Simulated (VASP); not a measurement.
# Li3GaAs2 in VASP: notebook

Runs on Li3GaAs2. Level: PBE. Tasks: single point.

Program: VASP 6.6.1. These are calculated values, not measurements. Logs are shortened: lines on timing, memory, paths and dates and some standing lists are left out, and cuts for length are marked.

**1. The cell of the first run**

Symmetry: P6/mmm, No. 191, hexagonal system. The conventional cell has a = 5.362 Å, b = 5.362 Å, c = 4.198 Å, α = 90.00°, β = 90.00°, γ = 120.00°. Li (site symmetry mmm) has 4 As at 2.61 Å and 4 Li at 2.68 Å and 4 Ga at 3.41 Å within 3.5 Å. Within 4.2 Å of Ga (site symmetry 6/mmm) lie 6 As at 3.10 Å and 12 Li at 3.41 Å and 2 Ga at 4.20 Å. As (site symmetry -6m2) has 6 Li at 2.61 Å and 3 As at 3.10 Å and 3 Ga at 3.10 Å within 3.4 Å.

The cell was built from a structure type or drawn by symmetry, and may not be a known phase.

**2. Single point, PBE**

INCAR

```
SYSTEM = Li3GaAs2
  PREC = Accurate
  ENCUT = 520
  EDIFF = 1E-6
  ISMEAR = 0
  SIGMA = 0.1
  LREAL = .False.
  LASPH = .True.
  NELM = 100
  ALGO = Fast
  ISIF = 2
  LWAVE = .False.
  LCHARG = .False.
  GGA = PE
  NBANDS = 25
```

KPOINTS

```
Automatic mesh
0
Gamma
  12 12 10
  0 0 0
```

POSCAR

```
Li3GaAs2
1.0
    5.3624604983      0.0000000000      0.0000000000
   -2.6812302492      4.6440270183      0.0000000000
    0.0000000000      0.0000000000      4.1978704683
Li Ga As
3 1 2
Direct
    0.0000000000      0.5000000000      0.0000000000
    0.5000000000      0.0000000000      0.0000000000
    0.5000000000      0.5000000000      0.0000000000
    0.0000000000      0.0000000000      0.5000000000
    0.3333333333      0.6666666667      0.5000000000
    0.6666666667      0.3333333333      0.5000000000
```

Potentials or basis: VASP PAW PBE potentials, release 64 (Li_sv, Ga_d, As).

The run is started by

```sh
> cat potpaw_PBE.64/Li_sv/POTCAR potpaw_PBE.64/Ga_d/POTCAR potpaw_PBE.64/As/POTCAR > POTCAR
> mpirun -np 1 vasp_std > vasp.out
```

OUTCAR:

```text
SYSTEM = Li3GaAs2
   PREC = Accurate
   ENCUT = 520
   EDIFF = 1E-6
   ISMEAR = 0
   LREAL = .False.
   LASPH = .True.
   NELM = 100
   ISIF = 2
   GGA = PE

 ion  position               nearest neighbor table
   1  0.000  0.500  0.000-   5 2.61   6 2.61   5 2.61   6 2.61
   2  0.500  0.000  0.000-   5 2.61   6 2.61   5 2.61   6 2.61
   3  0.500  0.500  0.000-   5 2.61   6 2.61   5 2.61   6 2.61
   4  0.000  0.000  0.500-
   5  0.333  0.667  0.500-   1 2.61   1 2.61   2 2.61   2 2.61   3 2.61   3 2.61
   6  0.667  0.333  0.500-   1 2.61   1 2.61   2 2.61   2 2.61   3 2.61   3 2.61

  LATTYP: Found a hexagonal cell.
 ALAT       =     5.3624604983
 C/A-ratio  =     0.7828254343

  Lattice vectors:

 A1 = (   5.3624604983,   0.0000000000,   0.0000000000)
 A2 = (  -2.6812302492,   4.6440270183,   0.0000000000)
 A3 = (   0.0000000000,   0.0000000000,   4.1978704683)

Analysis of symmetry for initial positions (statically):
=====================================================================
 Subroutine PRICEL returns:
 Original cell was already a primitive cell.

 Routine SETGRP: Setting up the symmetry group for a
 hexagonal supercell.

 Subroutine GETGRP returns: Found 24 space group operations
 (whereof 24 operations were pure point group operations)
 out of a pool of 24 trial point group operations.

The static configuration has the point symmetry D_6h.

Analysis of symmetry for dynamics (positions and initial velocities):
=====================================================================
 Subroutine PRICEL returns:
 Original cell was already a primitive cell.

 Routine SETGRP: Setting up the symmetry group for a
 hexagonal supercell.

 Subroutine GETGRP returns: Found 24 space group operations
 (whereof 24 operations were pure point group operations)
 out of a pool of 24 trial point group operations.

The dynamic configuration has the point symmetry D_6h.

 Subroutine INISYM returns: Found 24 space group operations
 (whereof 24 operations are pure point group operations),
 and found     1 'primitive' translations

----------------------------------------------------------------------------------------

                                     Primitive cell

  volume of cell :     104.5413

  direct lattice vectors                    reciprocal lattice vectors
     5.362460498  0.000000000  0.000000000     0.186481560  0.107665179  0.000000000
    -2.681230249  4.644027018  0.000000000     0.000000000  0.215330358  0.000000000
     0.000000000  0.000000000  4.197870468     0.000000000  0.000000000  0.238216021

[... 97 lines left out ...]
   ISIF   =      2    stress and relaxation
   ISYM   =      2    0-nonsym 1-usesym 2-fastsym
   POTIM  = 0.5000    time-step for ionic-motion
   TEBEG  =    0.0;   TEEND  =   0.0 temperature during run
   PSTRESS=    0.0 pullay stress
   NELECT =      32.0000    total number of electrons
   NUPDOWN=      -1.0000    fix difference up-down
   EMIN   =  10.00;   EMAX   =-10.00  energy-range for DOS
   EFERMI =   0.00;   METHOD = LEGACY
   ISMEAR =     0;   SIGMA  =   0.10  broadening in eV -4-tet -1-fermi 0-gaus
   EFERMI_NEDOS =   21; number of points for ismear=-14 and -15
   IALGO  =     68    algorithm
   IMIX   =      4    mixing-type and parameters
     AMIX     =   0.40;   BMIX     =  1.00
     AMIX_MAG =   1.60;   BMIX_MAG =  1.00
  volume/ion in A,a.u.               =      17.42       117.58
  Fermi-wavevector in a.u.,A,eV,Ry     =   1.103305  2.084944 16.562122  1.217282
  Thomas-Fermi vector in A             =   2.239761
   LORBIT       =      0    0 simple, 1 ext, 2 COOP (PROOUT), +10 PAW based schemes
   GGA     = PE    functional components
   LHFCALC =     F    Hartree Fock is set to
   AEXX    =    0.0000 exact exchange contribution
   IVDW    =     0    specifies the selected vdW correction
   LEPSILON=     F    determine dielectric tensor
   LRPA    =     F    only Hartree local field effects (RPA)
 non-spin polarized calculation
 RMM-DIIS sequential band-by-band and
 Gauss-broadening in eV      SIGMA  =   0.10
  energy-cutoff  :      520.00
  volume of cell :      104.54
 maximum number of plane-waves:      2840
 NGX is ok and might be reduce to    40
   NGX = 19   NGY = 19   NGZ = 15

 number of electron      31.9999994 magnetization

 Free energy of the ion-electron system (eV)
  ---------------------------------------------------
  ext. energy  EPLUGINS =         0.00000000
  ---------------------------------------------------
  free energy    TOTEN  =       -19.78800281 eV

  energy without entropy =      -19.78063861  energy(sigma->0) =      -19.78432071

 E-fermi :   3.7720     XC(G=0):  -9.3162

 val. band max:        3.7645516036   @ k =   0.5000   0.0000   0.3000
 cond. band min:       3.7863542321   @ k =   0.1667   0.1667   0.2000
 fundamental gap:      0.0218026285
 Fermi energy:         3.7720335981

 k-point     1 :       0.0000    0.0000    0.0000
  band No.  band energies     occupation
      1     -42.5139      2.00000
      2     -42.4748      2.00000
      3     -42.4748      2.00000
      4     -10.9722      2.00000
      5     -10.9610      2.00000
      6     -10.9609      2.00000
[... 661 lines left out ...]
     24       9.3856      0.00000
     25      10.7612      0.00000

 [... further k-points ...]

------------------------ aborting loop because EDIFF is reached ----------------------------------------

  FORCE on cell =-STRESS in cart. coord.  units (eV):
  Direction    XX          YY          ZZ          XY          YZ          ZX
  --------------------------------------------------------------------------------------
  -------------------------------------------------------------------------------------
  Total        0.0076788      0.0076788      0.0336706     -0.0000000      0.0000000      0.0000000
  in kB        0.1176837      0.1176837      0.5160283     -0.0000000      0.0000000      0.0000000
  external PRESSURE =       0.2504652 kB  Pullay stress =       0.0000000 kB

 VOLUME and BASIS-vectors are now :
 -----------------------------------------------------------------------------
  energy-cutoff  :      520.00
  volume of cell :      104.54
      direct lattice vectors                 reciprocal lattice vectors
     5.362460498  0.000000000  0.000000000     0.186481560  0.107665179  0.000000000
    -2.681230249  4.644027018  0.000000000     0.000000000  0.215330358  0.000000000
     0.000000000  0.000000000  4.197870468     0.000000000  0.000000000  0.238216021

 POSITION                                       TOTAL-FORCE (eV/Angst)
 -----------------------------------------------------------------------------------
     -1.34062      2.32201      0.00000        -0.000000      0.000000      0.000000
      2.68123      0.00000      0.00000        -0.000000      0.000000      0.000000
      1.34062      2.32201      0.00000        -0.000000      0.000000      0.000000
      0.00000      0.00000      2.09894        -0.000000      0.000000      0.000000
     -0.00000      3.09602      2.09894        -0.000000      0.000000      0.000000
      2.68123      1.54801      2.09894         0.000000      0.000000     -0.000000
 -----------------------------------------------------------------------------------
    total drift:                               -0.000000      0.000000     -0.000000

  FREE ENERGIE OF THE ION-ELECTRON SYSTEM (eV)
  ---------------------------------------------------
  free  energy   TOTEN  =       -19.7880028108 eV

  energy  without entropy=      -19.7806386064  energy(sigma->0) =      -19.78432071
```

OSZICAR:

```text
N       E                     dE             d eps       ncg     rms          rms(c)
DAV:   1     0.201777274335E+03    0.20178E+03   -0.14097E+04  5724   0.149E+03
DAV:   2     0.100870106123E+02   -0.19169E+03   -0.17949E+03  6020   0.374E+02
DAV:   3    -0.156543739775E+02   -0.25741E+02   -0.24970E+02  8548   0.992E+01
[... 30 lines left out ...]
RMM:  34    -0.197880009003E+02   -0.78680E-06   -0.12552E-05  5657   0.113E-02    0.753E-03
RMM:  35    -0.197880015085E+02   -0.60816E-06   -0.11709E-05  5706   0.111E-02    0.671E-03
RMM:  36    -0.197880019351E+02   -0.42658E-06   -0.10832E-05  6148   0.111E-02    0.524E-03
RMM:  37    -0.197880023864E+02   -0.45130E-06   -0.10054E-05  5919   0.109E-02    0.435E-03
RMM:  38    -0.197880028108E+02   -0.42447E-06   -0.92167E-06  5835   0.108E-02
   1 F= -.19788003E+02 E0= -.19784321E+02  d E =-.736420E-02
```

Run time: 15 min. Hardware: 1 thread of Intel Xeon Platinum 8259CL at 2.50GHz (Skylake/Cascade Lake), shared host; peak memory 0.42 GiB.

What came out:

```yaml
Free_energy: -19.7880 eV
Band_gap_on_the_k_mesh: zero (bands 16 and 17 overlap by 2.61 eV)
```

Caveat: the cutoff is under 1.25 times the usual one of these potentials, so pressure, stress and relaxed cells hold a basis-set (Pulay) error.

**3. Single point, PBE**

This run uses another cell than the first one, of 17.38 Å³/atom.

INCAR

```
SYSTEM = Li3GaAs2
PREC = Accurate ; ENCUT = 520
EDIFF = 1E-6 ; ISMEAR = 0
SIGMA = 0.1 ; LREAL = .False.
LASPH = .True. ; NELM = 100
ALGO = Fast ; ISIF = 2
LWAVE = .False. ; LCHARG = .True.
GGA = PE ; LELF = .True.
LVHAR = .True. ; NBANDS = 25
```

KPOINTS

```
regular mesh
0
Gamma
  6 6 4
  0 0 0
```

POSCAR

```
Li3GaAs2
1.0
    5.3363071944     -0.0000000029      0.0000000000
   -2.6681535947      4.6213775942      0.0000000000
    0.0000000000      0.0000000000      4.2276368821
Li Ga As
3 1 2
Direct
    0.0000000000      0.5000000000      0.0000000000
    0.5000000000      0.0000000000      0.0000000000
    0.5000000000      0.5000000000      0.0000000000
    0.0000000000      0.0000000000      0.5000000000
    0.3333333333      0.6666666667      0.4999337903
    0.6666666667      0.3333333333      0.5000662097
```

Potentials or basis: VASP PAW PBE potentials, release 64 (Li_sv, Ga_d, As).

The run is started by

```sh
> cat potpaw_PBE.64/Li_sv/POTCAR potpaw_PBE.64/Ga_d/POTCAR potpaw_PBE.64/As/POTCAR > POTCAR
> mpirun -np 1 vasp_std > vasp.out
```

OUTCAR:

```text
SYSTEM = Li3GaAs2
   PREC = Accurate
   ENCUT = 520
   EDIFF = 1E-6
   ISMEAR = 0
   LREAL = .False.
   LASPH = .True.
   NELM = 100
   ISIF = 2
   GGA = PE

 ion  position               nearest neighbor table
   1  0.000  0.500  0.000-   5 2.62   6 2.62   6 2.62   5 2.62
   2  0.500  0.000  0.000-   5 2.62   6 2.62   6 2.62   5 2.62
   3  0.500  0.500  0.000-   5 2.62   6 2.62   6 2.62   5 2.62
   4  0.000  0.000  0.500-
   5  0.333  0.667  0.500-   1 2.62   2 2.62   3 2.62   1 2.62   2 2.62   3 2.62
   6  0.667  0.333  0.500-   1 2.62   2 2.62   3 2.62   1 2.62   2 2.62   3 2.62

  LATTYP: Found a hexagonal cell.
 ALAT       =     5.3363071944
 C/A-ratio  =     0.7922401631

  Lattice vectors:

 A1 = (   5.3363071944,  -0.0000000029,   0.0000000000)
 A2 = (  -2.6681535947,   4.6213775942,   0.0000000000)
 A3 = (   0.0000000000,   0.0000000000,   4.2276368821)

Analysis of symmetry for initial positions (statically):
=====================================================================
 Subroutine PRICEL returns:
 Original cell was already a primitive cell.

 Routine SETGRP: Setting up the symmetry group for a
 hexagonal supercell.

 Subroutine GETGRP returns: Found 12 space group operations
 (whereof 12 operations were pure point group operations)
 out of a pool of 24 trial point group operations.

The static configuration has the point symmetry D_3d.

Analysis of symmetry for dynamics (positions and initial velocities):
=====================================================================
 Subroutine PRICEL returns:
 Original cell was already a primitive cell.

 Routine SETGRP: Setting up the symmetry group for a
 hexagonal supercell.

 Subroutine GETGRP returns: Found 12 space group operations
 (whereof 12 operations were pure point group operations)
 out of a pool of 24 trial point group operations.

The dynamic configuration has the point symmetry D_3d.

[... 126 lines left out ...]
  volume/ion in A,a.u.               =      17.38       117.26
  Fermi-wavevector in a.u.,A,eV,Ry     =   1.104303  2.086830 16.592096  1.219485
  Thomas-Fermi vector in A             =   2.240774
   LORBIT       =      0    0 simple, 1 ext, 2 COOP (PROOUT), +10 PAW based schemes
   GGA     = PE    functional components
   LHFCALC =     F    Hartree Fock is set to
   AEXX    =    0.0000 exact exchange contribution
   IVDW    =     0    specifies the selected vdW correction
   LEPSILON=     F    determine dielectric tensor
   LRPA    =     F    only Hartree local field effects (RPA)
 non-spin polarized calculation
 RMM-DIIS sequential band-by-band and
 Gauss-broadening in eV      SIGMA  =   0.10
  energy-cutoff  :      520.00
  volume of cell :      104.26
 maximum number of plane-waves:      2850
   NGX = 19   NGY = 19   NGZ = 15

 number of electron      32.0000000 magnetization

 Free energy of the ion-electron system (eV)
  ---------------------------------------------------
  ext. energy  EPLUGINS =         0.00000000
  ---------------------------------------------------
  free energy    TOTEN  =       -19.63236677 eV

  energy without entropy =      -19.61671312  energy(sigma->0) =      -19.62453994

 E-fermi :   3.8876     XC(G=0):  -9.3297

 val. band max:        3.8367475638   @ k =   0.5000  -0.0000   0.2500
 cond. band min:       3.9117408602   @ k =   0.1667   0.1667   0.2500
 fundamental gap:      0.0749932964
 Fermi energy:         3.8876093247

 k-point     1 :       0.0000    0.0000    0.0000
  band No.  band energies     occupation
      1     -42.5377      2.00000
      2     -42.4968      2.00000
      3     -42.4968      2.00000
      4     -10.9595      2.00000
      5     -10.9541      2.00000
      6     -10.9541      2.00000
[... 661 lines left out ...]
     24      12.2050      0.00000
     25      12.5360      0.00000

------------------------ aborting loop because EDIFF is reached ----------------------------------------

  FORCE on cell =-STRESS in cart. coord.  units (eV):
  Direction    XX          YY          ZZ          XY          YZ          ZX
  --------------------------------------------------------------------------------------
  -------------------------------------------------------------------------------------
  Total       -0.0733513     -0.0733513      0.0164612      0.0000000      0.0000000      0.0000000
  in kB       -1.1272195     -1.1272195      0.2529661      0.0000000      0.0000000      0.0000000
  external PRESSURE =      -0.6671576 kB  Pullay stress =       0.0000000 kB

 VOLUME and BASIS-vectors are now :
 -----------------------------------------------------------------------------
  energy-cutoff  :      520.00
  volume of cell :      104.26
      direct lattice vectors                 reciprocal lattice vectors
     5.336307194 -0.000000003  0.000000000     0.187395509  0.108192847  0.000000000
    -2.668153595  4.621377594  0.000000000     0.000000000  0.216385695  0.000000000
     0.000000000  0.000000000  4.227636882     0.000000000  0.000000000  0.236538763

 POSITION                                       TOTAL-FORCE (eV/Angst)
 -----------------------------------------------------------------------------------
     -1.33408      2.31069      0.00000         0.000000      0.000000      0.000000
      2.66815     -0.00000      0.00000         0.000000      0.000000      0.000000
      1.33408      2.31069      0.00000         0.000000      0.000000      0.000000
      0.00000      0.00000      2.11382         0.000000      0.000000      0.000000
      0.00000      3.08092      2.11354        -0.000000      0.000000      0.001500
      2.66815      1.54046      2.11410         0.000000     -0.000000     -0.001500
 -----------------------------------------------------------------------------------
    total drift:                               -0.000000      0.000000     -0.000000

  FREE ENERGIE OF THE ION-ELECTRON SYSTEM (eV)
  ---------------------------------------------------
  free  energy   TOTEN  =       -19.6323667660 eV

  energy  without entropy=      -19.6167131179  energy(sigma->0) =      -19.62453994
```

Run time: 1.7 min. Hardware: 1 thread of Intel Xeon 6975P-C (Granite Rapids), shared host; peak memory 0.25 GiB.

Results:

* Free energy: -19.6324 eV
* Band gap on the k mesh: zero (bands 16 and 17 overlap by 1.79 eV)

Levels at points of the mesh, in eV from the Fermi level:
```tsv
k point	band 13	band 14	band 15	band 16	band 17	band 18	band 19	band 20
(0.00, 0.00, 0.00)	-3.34	-3.15	-2.42	-2.42	0.17	1.91	3.21	4.01
(0.50, 0.00, 0.00)	-2.20	-1.35	-0.29	-0.16	0.97	2.35	2.66	2.78
(0.00, 0.00, 0.50)	-3.39	-3.39	-2.80	-1.63	-1.63	0.98	2.23	2.23
(0.50, 0.00, 0.50)	-3.92	-3.56	-1.28	0.09	0.12	1.54	1.96	3.56
```

Caveat: the k points lie up to 0.37 Å⁻¹ apart, too coarse for converged energies and pressures of a metal; the cutoff is under 1.25 times the usual one of these potentials, so pressure, stress and relaxed cells hold a basis-set (Pulay) error.
